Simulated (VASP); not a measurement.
# LiTaO3 (R3c) in VASP: further runs, part 2 of 3

VASP 6.6.1. Earlier steps stand in the parts before.

**3. Single point, RPBE**

INCAR reads:

```
SYSTEM = LiTaO3
PREC = Accurate
ENCUT = 750
EDIFF = 1E-6
ISMEAR = 0
SIGMA = 0.02
LREAL = .FALSE.
LASPH = .TRUE.
NELM = 120
ALGO = Normal
ISIF = 2
LWAVE = .FALSE.
LCHARG = .TRUE.
GGA = RP
LELF = .TRUE.
LVHAR = .TRUE.
NBANDS = 43
GGA_COMPAT = .FALSE.
```

KPOINTS reads:

```
Automatic mesh
0
G
  6 6 6
  0 0 0
```

POSCAR reads:

```
LiTaO3
1.0
    2.5953781628      1.4984422809      4.6400754811
   -2.5953781628      1.4984422809      4.6400754811
    0.0000000000     -2.9968845619      4.6400754811
Li Ta O
2 2 6
Direct
    0.7127351486      0.7127351486      0.7127351486
    0.2127351486      0.2127351486      0.2127351486
    0.9947223960      0.9947223960      0.9947223960
    0.4947223960      0.4947223960      0.4947223960
    0.6323772306      0.8762783046      0.2682869002
    0.8762783046      0.2682869002      0.6323772306
    0.2682869002      0.6323772306      0.8762783046
    0.1323772306      0.7682869002      0.3762783046
    0.3762783046      0.1323772306      0.7682869002
    0.7682869002      0.3762783046      0.1323772306
```

Potentials or basis: VASP PAW PBE potentials, release 64 (Li_sv, Ta_pv, O).

Launch:

```
$ cat potpaw_PBE.64/Li_sv/POTCAR potpaw_PBE.64/Ta_pv/POTCAR potpaw_PBE.64/O/POTCAR > POTCAR
$ mpirun -np 1 vasp_std > vasp.out
```

OUTCAR:

```text
SYSTEM = LiTaO3
   PREC = Accurate
   ENCUT = 750
   EDIFF = 1E-6
   ISMEAR = 0
   LREAL = .FALSE.
   LASPH = .TRUE.
   NELM = 120
   ISIF = 2
   GGA = RP

 ion  position               nearest neighbor table
   1  0.713  0.713  0.713-   8 2.07  10 2.07   9 2.07   4 3.03   3 3.08   3 3.08   3 3.08
   2  0.213  0.213  0.213-   7 2.07   6 2.07   5 2.07   3 3.03   4 3.08   4 3.08   4 3.08
   3  0.995  0.995  0.995-   5 1.92   6 1.92   7 1.92   9 2.09  10 2.09   8 2.09   2 3.03   1 3.08
                             1 3.08   1 3.08
   4  0.495  0.495  0.495-   9 1.92  10 1.92   8 1.92   5 2.09   6 2.09   7 2.09   1 3.03   2 3.08
                             2 3.08   2 3.08
   5  0.632  0.876  0.268-   3 1.92   2 2.07   4 2.09
   6  0.876  0.268  0.632-   3 1.92   2 2.07   4 2.09
   7  0.268  0.632  0.876-   3 1.92   2 2.07   4 2.09
   8  0.132  0.768  0.376-   4 1.92   1 2.07   3 2.09
   9  0.376  0.132  0.768-   4 1.92   1 2.07   3 2.09
  10  0.768  0.376  0.132-   4 1.92   1 2.07   3 2.09

  LATTYP: Found a trigonal (rhomboedric) cell.
 ALAT       =     5.5237322118
 COS(alpha) =     0.5584640639

  Lattice vectors:

 A1 = (   2.5953781628,   1.4984422809,   4.6400754811)
 A2 = (  -2.5953781628,   1.4984422809,   4.6400754811)
 A3 = (   0.0000000000,  -2.9968845619,   4.6400754811)

Analysis of symmetry for initial positions (statically):
=====================================================================
 Subroutine PRICEL returns:
 Original cell was already a primitive cell.

 Routine SETGRP: Setting up the symmetry group for a
 trigonal (rhombohedral) supercell.

 Subroutine GETGRP returns: Found  6 space group operations
 (whereof  3 operations were pure point group operations)
 out of a pool of 12 trial point group operations.

The static configuration has the point symmetry C_3 .
 The point group associated with its full space group is C_3v.

Analysis of symmetry for dynamics (positions and initial velocities):
=====================================================================
 Subroutine PRICEL returns:
 Original cell was already a primitive cell.

 Routine SETGRP: Setting up the symmetry group for a
 trigonal (rhombohedral) supercell.

 Subroutine GETGRP returns: Found  6 space group operations
 (whereof  3 operations were pure point group operations)
 out of a pool of 12 trial point group operations.

The dynamic configuration has the point symmetry C_3 .
 The point group associated with its full space group is C_3v.

 Subroutine INISYM returns: Found  6 space group operations
 (whereof  3 operations are pure point group operations),
 and found     1 'primitive' translations

----------------------------------------------------------------------------------------

                                     Primitive cell

  volume of cell :     108.2722

  direct lattice vectors                    reciprocal lattice vectors
     2.595378163  1.498442281  4.640075481     0.192650153  0.111226618  0.071837912
    -2.595378163  1.498442281  4.640075481    -0.192650153  0.111226618  0.071837912
     0.000000000 -2.996884562  4.640075481     0.000000000 -0.222453235  0.071837912

  length of vectors
     5.523732212  5.523732212  5.523732212     0.233765112  0.233765112  0.233765112

  position of ions in fractional coordinates (direct lattice)
     0.712735149  0.712735149  0.712735149
[... 46 lines left out ...]

 Found     32 irreducible k-points:

 Following reciprocal coordinates:
            Coordinates               Weight
  0.000000  0.000000  0.000000      1.000000
  0.166667 -0.000000  0.000000      6.000000
  0.333333  0.000000  0.000000      6.000000
  0.500000 -0.000000  0.000000      3.000000
  0.166667  0.166667  0.000000      6.000000
  0.333333  0.166667  0.000000     12.000000
[... 16 lines left out ...]
  0.500000  0.500000  0.166667      6.000000
 -0.333333  0.500000  0.166667     12.000000
 [... further k-points ...]
   k-points           NKPTS =     32   k-points in BZ     NKDIM =     32   number of bands    NBANDS=     43
   number of dos      NEDOS =    301   number of ions     NIONS =     10
   total plane-waves  NPLWV = 125000
   dimension x,y,z NGX =    50 NGY =   50 NGZ =   50
   dimension x,y,z NGXF=   100 NGYF=  100 NGZF=  100
   ions per type =               2   2   6
   NGX,Y,Z   is equivalent  to a cutoff of  15.05, 15.05, 15.05 a.u.
   NGXF,Y,Z  is equivalent  to a cutoff of  30.10, 30.10, 30.10 a.u.
 SYSTEM =  LiTaO3
   PREC   = accura    normal or accurate (medium, high low for compatibility)
   ISTART =      0    job   : 0-new  1-cont  2-samecut
   ICHARG =      2    charge: 1-file 2-atom 10-const
   ISPIN  =      1    spin polarized calculation?
   LNONCOLLINEAR =      F non collinear calculations
   LSORBIT =      F    spin-orbit coupling
   LASPH  =      T    aspherical Exc in radial PAW
   ENCUT  =  750.0 eV  55.12 Ry    7.42 a.u.  12.33 12.33 12.33*2*pi/ulx,y,z
   NELM   =    120;   NELMIN=  2; NELMDL= -5     # of ELM steps
   EDIFF  = 0.1E-05   stopping-criterion for ELM
   LREAL  =      F    real-space projection
[... 7 lines left out ...]
   TEBEG  =    0.0;   TEEND  =   0.0 temperature during run
   PSTRESS=    0.0 pullay stress
   NELECT =      64.0000    total number of electrons
   NUPDOWN=      -1.0000    fix difference up-down
   EMIN   =  10.00;   EMAX   =-10.00  energy-range for DOS
   EFERMI =   0.00;   METHOD = LEGACY
   ISMEAR =     0;   SIGMA  =   0.02  broadening in eV -4-tet -1-fermi 0-gaus
   EFERMI_NEDOS =   21; number of points for ismear=-14 and -15
   IALGO  =     38    algorithm
   IMIX   =      4    mixing-type and parameters
     AMIX     =   0.40;   BMIX     =  1.00
     AMIX_MAG =   1.60;   BMIX_MAG =  1.00
  volume/ion in A,a.u.               =      10.83        73.07
  Fermi-wavevector in a.u.,A,eV,Ry     =   1.373923  2.596339 25.683246  1.887665
  Thomas-Fermi vector in A             =   2.499396
   LORBIT       =      0    0 simple, 1 ext, 2 COOP (PROOUT), +10 PAW based schemes
   GGA     = RP    functional components
   LHFCALC =     F    Hartree Fock is set to
   AEXX    =    0.0000 exact exchange contribution
   IVDW    =     0    specifies the selected vdW correction
   LEPSILON=     F    determine dielectric tensor
   LRPA    =     F    only Hartree local field effects (RPA)
 non-spin polarized calculation
 Gauss-broadening in eV      SIGMA  =   0.02
  energy-cutoff  :      750.00
  volume of cell :      108.27
 maximum number of plane-waves:      5079
 NGX is ok and might be reduce to    50
   NGX = 25   NGY = 25   NGZ = 25

 number of electron      64.0000005 magnetization

 Free energy of the ion-electron system (eV)
  ---------------------------------------------------
  ext. energy  EPLUGINS =         0.00000000
  ---------------------------------------------------
  free energy    TOTEN  =       -80.83155261 eV

  energy without entropy =      -80.83155261  energy(sigma->0) =      -80.83155261

 E-fermi :   1.8580     XC(G=0): -10.4926

 val. band max:        1.7413482108   @ k =   0.1667   0.1667   0.1667
 cond. band min:       5.5490480413   @ k =   0.0000   0.0000   0.0000
 fundamental gap:      3.8076998305
 Fermi energy:         1.8580349621

 k-point     1 :       0.0000    0.0000    0.0000
  band No.  band energies     occupation
      1     -41.2928      2.00000
      2     -41.2905      2.00000
      3     -32.0565      2.00000
      4     -32.0565      2.00000
      5     -32.0277      2.00000
      6     -31.9545      2.00000
[... 1093 lines left out ...]
     42      11.8940      0.00000
     43      12.4987      0.00000

 [... further k-points ...]
[... 5 lines left out ...]
  --------------------------------------------------------------------------------------
  -------------------------------------------------------------------------------------
  Total        3.0225305      3.0225305      2.9260159      0.0000000     -0.0000000      0.0000000
  in kB       44.7264374     44.7264374     43.2982462      0.0000000     -0.0000000      0.0000000
  external PRESSURE =      44.2503737 kB  Pullay stress =       0.0000000 kB

 VOLUME and BASIS-vectors are now :
 -----------------------------------------------------------------------------
  energy-cutoff  :      750.00
  volume of cell :      108.27
      direct lattice vectors                 reciprocal lattice vectors
     2.595378163  1.498442281  4.640075481     0.192650153  0.111226618  0.071837912
    -2.595378163  1.498442281  4.640075481    -0.192650153  0.111226618  0.071837912
     0.000000000 -2.996884562  4.640075481     0.000000000 -0.222453235  0.071837912

 POSITION                                       TOTAL-FORCE (eV/Angst)
 -----------------------------------------------------------------------------------
      0.00000     -0.00000      9.92143         0.000000      0.000000     -0.007776
      0.00000     -0.00000      2.96132         0.000000      0.000000     -0.007776
      0.00000     -0.00000     13.84676         0.000000     -0.000000      0.065590
      0.00000     -0.00000      6.88665         0.000000     -0.000000      0.065590
     -0.63302      1.45661      8.24515        -0.103287     -0.055042     -0.019272
      1.57797     -0.18010      8.24515         0.003976      0.116970     -0.019272
     -0.94495     -1.27651      8.24515         0.099311     -0.061929     -0.019272
     -1.65043      0.22193      5.92511        -0.099311     -0.061929     -0.019272
      0.63302     -1.54028      5.92511         0.103287     -0.055042     -0.019272
      1.01741      1.31835      5.92511        -0.003976      0.116970     -0.019272
 -----------------------------------------------------------------------------------
    total drift:                                0.000000      0.000000      0.000507

  FREE ENERGIE OF THE ION-ELECTRON SYSTEM (eV)
  ---------------------------------------------------
  free  energy   TOTEN  =       -80.8315526117 eV

  energy  without entropy=      -80.8315526117  energy(sigma->0) =      -80.83155261
```

Run time: 9.2 min. Hardware: 1 thread of Oxide Virtual Turin-like, shared host; peak memory 0.44 GiB.

What came out:

| Quantity | Value |
| --- | --- |
| Free energy | -80.8316 eV |
| Pressure | 4.4 GPa |
| Largest force | 0.119 eV/Å |
| Band gap on the k mesh | 3.81 eV (least direct gap 3.82 eV) |

Forces in eV/Å, atoms in the order of the input:
```
Li   0.000  0.000 -0.008
Li   0.000  0.000 -0.008
Ta   0.000  0.000  0.066
Ta   0.000  0.000  0.066
O   -0.103 -0.055 -0.019
O    0.004  0.117 -0.019
O    0.099 -0.062 -0.019
O   -0.099 -0.062 -0.019
O    0.103 -0.055 -0.019
O   -0.004  0.117 -0.019
```

Caveat: the cell stands under pressure; the PAW data sets were made with another functional, which shifts forces and pressure a little; spin-orbit coupling is left out, which moves the levels of the heavy elements.

(Continued in part 3 of 3.)
